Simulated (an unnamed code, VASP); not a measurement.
# Two plane-wave programs on LiF

The input INCAR:

```
SYSTEM = LiF
  PREC = Accurate
  ENCUT = 520
  EDIFF = 1E-7
  ISMEAR = 0
  SIGMA = 0.1
  LREAL = .FALSE.
  LASPH = .TRUE.
  NELM = 60
  ALGO = Normal
  ISIF = 2
  LWAVE = .FALSE.
  LCHARG = .FALSE.
  GGA = PE
  NBANDS = 24
```

KPOINTS

```
Automatic mesh
0
G
  6 6 4
  0 0 0
```

The input POSCAR:

```
LiF
1.0
    1.3806627900     -2.3913737500      0.0000000000
    1.3806627900      2.3913737500      0.0000000000
    0.0000000000      0.0000000000      6.5490040700
Li F
3 3
Direct
    0.0000000000      0.5000000000      0.3333336300
    0.5000000000      0.0000000000      0.6666663700
    0.5000000000      0.5000000000      0.0000000000
    0.5000000000      0.0000000000      0.1666663700
    0.0000000000      0.5000000000      0.8333336300
    0.0000000000      0.0000000000      0.5000000000
```

Input for the unnamed code:

```yaml
crystal:
  lattice:
    - [1.38066279, -2.39137375, 0.0]
    - [1.38066279, 2.39137375, 0.0]
    - [0.0, 0.0, 6.54900407]
  atoms:
    - { symbol: Li, position: [0.0, 0.5, 0.33333363] }
    - { symbol: Li, position: [0.5, 0.0, 0.66666637] }
    - { symbol: Li, position: [0.5, 0.5, 0.0] }
    - { symbol: F, position: [0.5, 0.0, 0.16666637] }
    - { symbol: F, position: [0.0, 0.5, 0.83333363] }
    - { symbol: F, position: [0.0, 0.0, 0.5] }
basis:
  ecutwfc: 420
kpoints:
  mp_grid: { grid: [6, 6, 4] }
hamiltonian:
  xc: pbe
scf:
  occupations: { method: gaussian, width: 0.1 }
  lower_state_search: "off"
output:
  forces: true
  stress: true
  eigenvalues: true
```

Alike in both runs: task single point; functional PBE; k mesh 6 × 6 × 4; occupations gaussian, width 0.1 eV; no spin polarisation.

|  | VASP | unnamed code |
| --- | --- | --- |
| version | VASP 6.6.1 | unnamed code |
| potentials or method | VASP PAW PBE potentials, release 64 (Li_sv, F) | scalar-relativistic, plane waves, PAW |
| plane-wave cutoff (eV) | 520 | 420 |
| valence electrons in the cell | 30 | 30 |

|  | VASP | unnamed code | unnamed code less VASP |
| --- | --- | --- | --- |
| gap on the k mesh at the Fermi level (eV) | 9.73 | 9.75 | +0.015 |
| least direct gap on the mesh (eV) | 9.81 | 9.82 | +0.016 |

The k mesh is coarse, so the values compare programs but aren't converged. Noted on VASP's run: the cutoff is under 1.25 times that of the potentials, so the pressure is a little rough.

Cost of the runs:

- unnamed code: 2.9 s of wall time on 1 thread of an Arm Neoverse V1, started by `dft run input.yaml --threads 1 --pin off --max-ram 2560MiB --backend cpu --events-out ev --progress --plain --runs-dir out`.

Each run was timed once on a shared host, so it is rough. A run may also have computed things that aren't shown. The unnamed code was a development build. These times show the scale of the cost.
